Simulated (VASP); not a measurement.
Crystal: LaB2Ir3.

```xyz
6
Lattice="5.5430 0.0000 0.0000 -2.7715 4.8004 0.0000 0.0000 0.0000 3.1160" Properties=species:S:1:pos:R:3 pbc="T T T"
La    0.0000    0.0000    0.0000
B     0.0000    3.2003    0.0000
B     2.7715    1.6001    0.0000
Ir    2.7715    0.0000    1.5580
Ir    1.3858    2.4002    1.5580
Ir   -1.3858    2.4002    1.5580
```

Base run:

- Program: VASP 6.6.1
- Functional: BLYP
- Potentials or basis: VASP PAW PBE potentials, release 64 (La, B, Ir)
- Cutoff: 500 eV
- k mesh: 6 × 6 × 8
- Occupations: fermi-dirac, width 0.1 eV
- Spin: no spin polarisation

Its results: band gap on the k mesh zero (bands 22 and 23 overlap by 0.81 eV); pressure 16.7 GPa.

Q: The run is repeated on the same cell with these changes: functional from BLYP to PBEsol. What comes out?

A: Band gap on the k mesh zero (bands 22 and 23 overlap by 0.72 eV); pressure -2.5 GPa.

PBEsol binds more tightly than BLYP, so the same cell stands under less pressure.

Caveats: the PAW data sets were made with another functional, which shifts forces and pressure a little; spin-orbit coupling is left out, which moves the levels of the heavy elements; the cell stands under pressure (at least some runs).

Wall-clock times with 6 atoms in the input: PBEsol single point, 1.7 min; BLYP single point, 2.4 min. They ran on one MPI rank of Intel Xeon Platinum 8259CL (Skylake/Cascade Lake). Launch command: `mpirun -np 1 vasp_std > vasp.out`. This isn't a like-for-like benchmark. The hosts were shared, so the times are rough.
